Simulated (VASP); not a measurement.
Runs of VASP 6.6.1 on Se. The structure is that of space group Im-3m (No. 229), or close to it. The cells are those of the table. This isn't the form of Se at room conditions, which is trigonal, of chains.

| task | level | cell | gap on the mesh (eV) | pressure (GPa) | relaxed volume (Å³/atom) |
| --- | --- | --- | --- | --- | --- |
| relaxation of cell and atoms | revPBE+D3(BJ) | relaxed from a = 2.431 Å, angles 109.5°, 1 atom | none | 0.0 | (a) |
| relaxation of cell and atoms | RPBE | relaxed from a = 2.431 Å, angles 109.5°, 1 atom | none | 0.0 | 20.92 |
| single point | PBE+D3(BJ) | a = 2.938 Å, angles 109.5°, 1 atom | none | 0.0 | - |
| relaxation of cell and atoms | PBE+D3(BJ) | relaxed from a = 2.431 Å, angles 109.5°, 1 atom | none | 0.0 | 19.51 |
| single point | revPBE+D3(BJ) | a = 2.913 Å, angles 109.5°, 1 atom | none | 0.0 | - |
| single point | RPBE | a = 3.007 Å, angles 109.5°, 1 atom | none | 0.0 | - |

Alike in all rows: potentials or basis VASP PAW PBE potentials, release 64 (Se); no spin polarisation; k mesh 19 × 19 × 19; cutoff (eV) 500; smearing methfessel-paxton 0.05 eV.

Question: Estimate the missing entries.

Answer: (a) 19.02.

Caveats: the PAW data sets were made with another functional, which shifts forces and pressure a little (at least some runs); the volume moved by over 15 % at a fixed basis, so the end points are rough (at least some runs).

A k mesh can miss the band edges, and the runs leave out spin-orbit coupling on Se.

A gap of «none» marks levels without a gap at the run's occupations.

Wall time of the runs: RPBE single point, 62 s; PBE+D3(BJ) single point, 63 s; revPBE+D3(BJ) single point, 76 s; revPBE+D3(BJ) cell relaxation, 1.8 min; RPBE cell relaxation, 2.5 min; PBE+D3(BJ) cell relaxation, 2.7 min. They ran on one MPI rank of Intel Xeon 8259CL. Launch command: `mpirun -np 1 vasp_std > vasp.out`. The times give a sense of scale, and aren't a controlled comparison. The hosts were shared with other jobs.
